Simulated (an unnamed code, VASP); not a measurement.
**C: VASP beside the unnamed code**

File INCAR:

```
SYSTEM = C
  PREC = Accurate
  ENCUT = 600
  EDIFF = 1E-6
  ISMEAR = 0
  SIGMA = 0.1
  LREAL = .FALSE.
  LASPH = .TRUE.
  NELM = 60
  ALGO = Normal
  ISIF = 3
  LWAVE = .FALSE.
  LCHARG = .FALSE.
  GGA = PE
  IBRION = 2
  NSW = 90
  EDIFFG = -0.04
```

Contents of KPOINTS:

```
Automatic mesh
0
G
  6 6 6
  0 0 0
```

File POSCAR:

```
C
1.0
    4.2123476800      0.0000000000      0.0000000000
   -2.1061738400      3.6480001000      0.0000000000
    0.0000000000      0.0000000000      3.5742953100
C
6
Direct
    0.8000000000      0.4000000000      0.1666666700
    0.6000000000      0.4000000000      0.8333333300
    0.6000000000      0.2000000000      0.5000000000
    0.2000000000      0.6000000000      0.1666666700
    0.4000000000      0.6000000000      0.8333333300
    0.4000000000      0.8000000000      0.5000000000
```

Input for the unnamed code:

```yaml
crystal:
  lattice:
    - [4.21234768, 0.0, 0.0]
    - [-2.10617384, 3.6480001, 0.0]
    - [0.0, 0.0, 3.57429531]
  atoms:
    - { symbol: C, position: [0.8, 0.4, 0.16666667] }
    - { symbol: C, position: [0.6, 0.4, 0.83333333] }
    - { symbol: C, position: [0.6, 0.2, 0.5] }
    - { symbol: C, position: [0.2, 0.6, 0.16666667] }
    - { symbol: C, position: [0.4, 0.6, 0.83333333] }
    - { symbol: C, position: [0.4, 0.8, 0.5] }
basis:
  ecutwfc: 420
kpoints:
  mp_grid: { grid: [6, 6, 6] }
hamiltonian:
  xc: pbe
scf:
  occupations: { method: gaussian, width: 0.1 }
  lower_state_search: "off"
output:
  forces: true
  stress: true
  eigenvalues: true
relax:
  adjacent_minimum: "off"
  f_tol: 0.04
  max_steps: 70
  cell: { stress_tol: 0.4 }
```

Alike in both runs: task relaxation of cell and atoms; functional PBE; k mesh 6 × 6 × 6; occupations gaussian, width 0.1 eV; no spin polarisation.

|  | VASP | unnamed code |
| --- | --- | --- |
| version | VASP 6.6.1 | unnamed code |
| potentials or method | VASP PAW PBE potentials, release 64 (C) | scalar-relativistic, plane waves, PAW |
| plane-wave cutoff (eV) | 600 | 420 |
| valence electrons in the cell | 24 | 24 |

The unnamed code gave:

| Property | Result |
| --- | --- |
| gap on the k mesh at the Fermi level, each at its own relaxed structure (eV) | none |
| relaxed volume (Å³/atom) | 8.49 |
| relaxed length of the cell vector where the two differ most in proportion (Å) | 3.789 |

Question: Estimate VASP's values.

Answer: gap on the k mesh at the Fermi level, each at its own relaxed structure (eV): none; relaxed volume (Å³/atom): 8.48; relaxed length of the cell vector where the two differ most in proportion (Å): 3.788.

A gap of «none» marks a metal or a gap that the smearing closes.

Time and hardware:

|  | VASP | unnamed code |
| --- | --- | --- |
| wall time | not given | 8.5 s |
| run on | 1 core | 1 thread |
| processor | AMD EPYC 7R43 (Zen 3) | AMD EPYC 9R45 (Zen 5) |
| launch command | `mpirun -np 1 vasp_std > vasp.out` | `dft run input.yaml --threads 1 --pin off --max-ram 2560MiB --backend cpu --events-out ev --progress --plain --runs-dir out` |

Each time is that of a single run on a host shared with other jobs, which can slow it. The unnamed code's time covers its whole relaxation, of 8 steps. The unnamed code was a development build. These times show the scale of the cost.
